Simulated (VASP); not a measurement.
# Y (I4/mmm) in VASP: further runs, part 3 of 3

VASP 6.6.1.

**4. Single point, PBEsol (strain -0.1125 x Voigt [0, 0, 1, 0, 0, 0])**

The input, INCAR:

```
SYSTEM = Y
  ALGO = Normal
  EDIFF = 1E-6
  ENCUT = 520
  GGA = PS
  ISIF = 2
  ISMEAR = 0
  LASPH = .TRUE.
  LCHARG = .FALSE.
  LREAL = .FALSE.
  LWAVE = .FALSE.
  NBANDS = 12
  NELM = 60
  PREC = Accurate
  SIGMA = 0.15
```

The input, KPOINTS:

```
k-points
0
G
  16 16 16
  0 0 0
```

The input, POSCAR:

```
Y
1.0
    0.0000000000      2.4850000000      2.2054375000
    2.4850000000      0.0000000000      2.2054375000
    2.4850000000      2.4850000000      0.0000000000
Y
1
Direct
    0.0000000000      0.0000000000      0.0000000000
```

Potentials or basis: VASP PAW PBE potentials, release 64 (Y_sv).

Run with:

```console
$ cat potpaw_PBE.64/Y_sv/POTCAR > POTCAR
$ mpirun -np 1 vasp_std > vasp.out
```

OUTCAR:

```text
SYSTEM = Y
   EDIFF = 1E-6
   ENCUT = 520
   GGA = PS
   ISIF = 2
   ISMEAR = 0
   LASPH = .TRUE.
   LREAL = .FALSE.
   NELM = 60
   PREC = Accurate

 ion  position               nearest neighbor table
   1  0.000  0.000  0.000-

  LATTYP: Found a body centered tetragonal cell.
 ALAT       =     3.5143207025
 C/A-ratio  =     1.2551145366

  Lattice vectors:

 A1 = (   0.0000000000,  -2.4850000000,  -2.2054375000)
 A2 = (   0.0000000000,   2.4850000000,  -2.2054375000)
 A3 = (   2.4850000000,   0.0000000000,   2.2054375000)

Analysis of symmetry for initial positions (statically):
=====================================================================
 Subroutine PRICEL returns:
 Original cell was already a primitive cell.

 Routine SETGRP: Setting up the symmetry group for a
 body centered tetragonal supercell.

 Subroutine GETGRP returns: Found 16 space group operations
 (whereof 16 operations were pure point group operations)
 out of a pool of 16 trial point group operations.

The static configuration has the point symmetry D_4h.

Analysis of symmetry for dynamics (positions and initial velocities):
=====================================================================
 Subroutine PRICEL returns:
 Original cell was already a primitive cell.

 Routine SETGRP: Setting up the symmetry group for a
 body centered tetragonal supercell.

 Subroutine GETGRP returns: Found 16 space group operations
 (whereof 16 operations were pure point group operations)
 out of a pool of 16 trial point group operations.

The dynamic configuration has the point symmetry D_4h.

 Subroutine INISYM returns: Found 16 space group operations
 (whereof 16 operations are pure point group operations),
 and found     1 'primitive' translations

----------------------------------------------------------------------------------------

                                     Primitive cell

  volume of cell :      27.2381

[... 114 lines left out ...]
   IVDW    =     0    specifies the selected vdW correction
   LEPSILON=     F    determine dielectric tensor
   LRPA    =     F    only Hartree local field effects (RPA)
 non-spin polarized calculation
 Gauss-broadening in eV      SIGMA  =   0.15
  energy-cutoff  :      520.00
  volume of cell :       27.24
 maximum number of plane-waves:       760
 NGX is ok and might be reduce to    28

 number of electron      11.0000000 magnetization

 Free energy of the ion-electron system (eV)
  ---------------------------------------------------
  ext. energy  EPLUGINS =         0.00000000
  ---------------------------------------------------
  free energy    TOTEN  =        -6.72408422 eV

  energy without entropy =       -6.70953174  energy(sigma->0) =       -6.71680798

 E-fermi :   3.8871     XC(G=0): -10.2918

 val. band max:        3.8752803015   @ k =   0.5000   0.1875   0.0000
 cond. band min:       3.8873630979   @ k =  -0.4375   0.1875   0.0000
 fundamental gap:      0.0120827964
 Fermi energy:         3.8871411767

 k-point     1 :       0.0000    0.0000    0.0000
  band No.  band energies     occupation
      1     -38.3240      2.00000
      2     -17.8548      2.00000
      3     -17.8548      2.00000
      4     -17.8439      2.00000
      5      -1.1074      2.00000
      6       5.5844      0.00000
      7       5.5844      0.00000
      8       6.6167      0.00000
      9       7.4453      0.00000
     10       8.8980      0.00000
     11      13.5542      0.00000
     12      16.2868      0.00000
[... 331 lines left out ...]
 k-point    24 :      -0.0625    0.0625    0.0000
  band No.  band energies     occupation
      1     -38.3113      2.00000
      2     -17.9359      2.00000
      3     -17.8746      2.00000
      4     -17.8684      2.00000
      5      -0.8130      2.00000
      6       5.3668      0.00000
      7       5.7225      0.00000
      8       6.7019      0.00000
      9       7.2174      0.00000
     10       8.7023      0.00000
     11      14.1911      0.00000
     12      16.1426      0.00000

 [... further k-points ...]

------------------------ aborting loop because EDIFF is reached ----------------------------------------

  FORCE on cell =-STRESS in cart. coord.  units (eV):
  Direction    XX          YY          ZZ          XY          YZ          ZX
  --------------------------------------------------------------------------------------
  -------------------------------------------------------------------------------------
  Total        0.8487867      0.8487867      1.4296696      0.0000000      0.0000000     -0.0000000
  in kB       49.9265537     49.9265537     84.0947197      0.0000000      0.0000000     -0.0000000
  external PRESSURE =      61.3159424 kB  Pullay stress =       0.0000000 kB

 VOLUME and BASIS-vectors are now :
 -----------------------------------------------------------------------------
  energy-cutoff  :      520.00
  volume of cell :       27.24
      direct lattice vectors                 reciprocal lattice vectors
     0.000000000  2.485000000  2.205437500    -0.201207243  0.201207243  0.226712387
     2.485000000  0.000000000  2.205437500     0.201207243 -0.201207243  0.226712387
     2.485000000  2.485000000  0.000000000     0.201207243  0.201207243 -0.226712387

 POSITION                                       TOTAL-FORCE (eV/Angst)
 -----------------------------------------------------------------------------------
      0.00000      0.00000      0.00000         0.000000      0.000000      0.000000
 -----------------------------------------------------------------------------------
    total drift:                               -0.000000     -0.000000     -0.000000

  FREE ENERGIE OF THE ION-ELECTRON SYSTEM (eV)
  ---------------------------------------------------
  free  energy   TOTEN  =        -6.7240842234 eV

  energy  without entropy=       -6.7095317387  energy(sigma->0) =       -6.71680798
```

OSZICAR:

```text
N       E                     dE             d eps       ncg     rms          rms(c)
DAV:   1     0.254015597639E+02    0.25402E+02   -0.56992E+03  8424   0.851E+02
DAV:   2    -0.561269692496E+01   -0.31014E+02   -0.30064E+02 10168   0.170E+02
DAV:   3    -0.685245313637E+01   -0.12398E+01   -0.12223E+01 11548   0.221E+01
DAV:   4    -0.688054770688E+01   -0.28095E-01   -0.28078E-01  9468   0.312E+00
DAV:   5    -0.688112758449E+01   -0.57988E-03   -0.57985E-03 10744   0.336E-01    0.248E+01
DAV:   6    -0.674133566008E+01    0.13979E+00   -0.19310E-01  9428   0.294E+00    0.151E+01
DAV:   7    -0.672774933431E+01    0.13586E-01   -0.26657E-01 10444   0.348E+00    0.137E+00
DAV:   8    -0.672416702295E+01    0.35823E-02   -0.30476E-02  9536   0.140E+00    0.246E-01
DAV:   9    -0.672409214353E+01    0.74879E-04   -0.70123E-04 10164   0.214E-01    0.698E-02
DAV:  10    -0.672408372818E+01    0.84153E-05   -0.64763E-05  9564   0.726E-02    0.204E-02
DAV:  11    -0.672408505823E+01   -0.13300E-05   -0.74564E-06  9800   0.225E-02    0.182E-02
DAV:  12    -0.672408422340E+01    0.83483E-06   -0.14730E-06  8400   0.106E-02
   1 F= -.67240842E+01 E0= -.67168080E+01  d E =-.145525E-01
```

stdout:

```text
POSCAR found type information on POSCAR Y
 POSCAR found :  1 types and       1 ions
 scaLAPACK will be used
 -----------------------------------------------------------------------------
|                                                                             |
|                                                                             |
|     You enforced a specific xc type in the INCAR file but a different       |
|     I HOPE YOU KNOW WHAT YOU ARE DOING!                                     |
|                                                                             |
 -----------------------------------------------------------------------------

 LDA part: xc-table for (Slater+PW92), standard interpolation
 POSCAR, INCAR and KPOINTS ok, starting setup
 FFT: planning ... GRIDC
 FFT: planning ... GRID_SOFT
 FFT: planning ... GRID
 WAVECAR not read
 entering main loop
```

Wall time 1.7 min (1 thread of Intel Xeon 8481C, shared host); peak memory 0.28 GiB.

What came out:

```yaml
Free_energy: -6.7241 eV
Pressure: 6.1 GPa
Band_gap_on_the_k_mesh: zero (an odd number of electrons rules out a gap without spin polarisation)
```

Caveat: the cell differs from its parent crystal (strain -0.1125 x Voigt [0, 0, 1, 0, 0, 0]); the cell stands under pressure; the PAW data sets were made with another functional, which shifts forces and pressure a little.

**5. The runs side by side**

| cell | gap on the mesh (eV) | pressure (GPa) |
| --- | --- | --- |
| a = 3.787, b = 3.787, c = 3.514 Å, angles 62.4, 62.4, 55.3°, 1 atom | none | -4.6 |
| a = 3.261, b = 3.261, c = 3.514 Å, angles 57.4, 57.4, 65.2°, 1 atom | none | 9.0 |
| a = 3.323, b = 3.323, c = 3.514 Å, angles 58.1, 58.1, 63.9°, 1 atom | none | 6.1 |

Alike in all rows: task single point; level PBEsol; potentials or basis VASP PAW PBE potentials, release 64 (Y_sv); no spin polarisation; k mesh 16 × 16 × 16; cutoff (eV) 520; smearing gaussian 0.15 eV.

Caveats: the PAW data sets were made with another functional, which shifts forces and pressure a little; the cell stands under pressure (at least some runs); the cell stands under tension (at least some runs).

Absolute energies hang on the potentials; compare differences alone.
